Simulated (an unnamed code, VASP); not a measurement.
## Two plane-wave programs on Zr3O

```
CELL_PARAMETERS angstrom
5.68915 0.00000 0.00000
-2.84457 4.92695 0.00000
0.00000 0.00000 5.23458
ATOMIC_POSITIONS crystal
Zr 0.34145 0.00000 0.00000
Zr 0.34145 0.34145 0.50000
Zr 0.00000 0.34145 0.00000
Zr 0.65855 0.00000 0.50000
Zr 0.65855 0.65855 0.00000
Zr 0.00000 0.65855 0.50000
O 0.33333 0.66667 0.25000
O 0.66667 0.33333 0.75000
```

Alike in both runs: functional r2SCAN; k mesh 7 × 7 × 7; occupations fermi-dirac, width 0.1 eV; no spin polarisation.

The unnamed code relaxed the structure, and its values are those at the end. VASP's run is a single point on that final structure, the one shown.

|  | VASP | unnamed code |
| --- | --- | --- |
| version | VASP 6.6.1 | unnamed code |
| potentials or method | VASP PAW PBE potentials, release 64 (Zr_sv, O), cutoff 520 eV | PAW plane waves |
| valence electrons in the cell | 84 | 84 |

The unnamed code gave:

```
pressure (GPa)                     : -2.7
rms of the force components (eV/Å) : 0.001
```

**Question.** What did VASP give for the same quantities?

**Answer.** Pressure (GPa): -2.6; rms of the force components (eV/Å): 0.007.

VASP's potentials were made for PBE, not for r2SCAN. With one functional, cell and mesh, what is left measures potentials, basis and numerics. The unnamed code's warnings: stress scf threshold loose.

Time and hardware:

- unnamed code: 74 s of wall time on 2 threads of an Intel Xeon Platinum 8375C (Ice Lake), started by `dft run input.yaml --threads 2 --pin off --max-ram 5632MiB --backend cpu --events-out ev --progress --plain --runs-dir out`.

Each time is that of a single run on a host shared with other jobs, which can slow it. The unnamed code's time covers its whole relaxation, of 3 steps. The unnamed code was a development build.
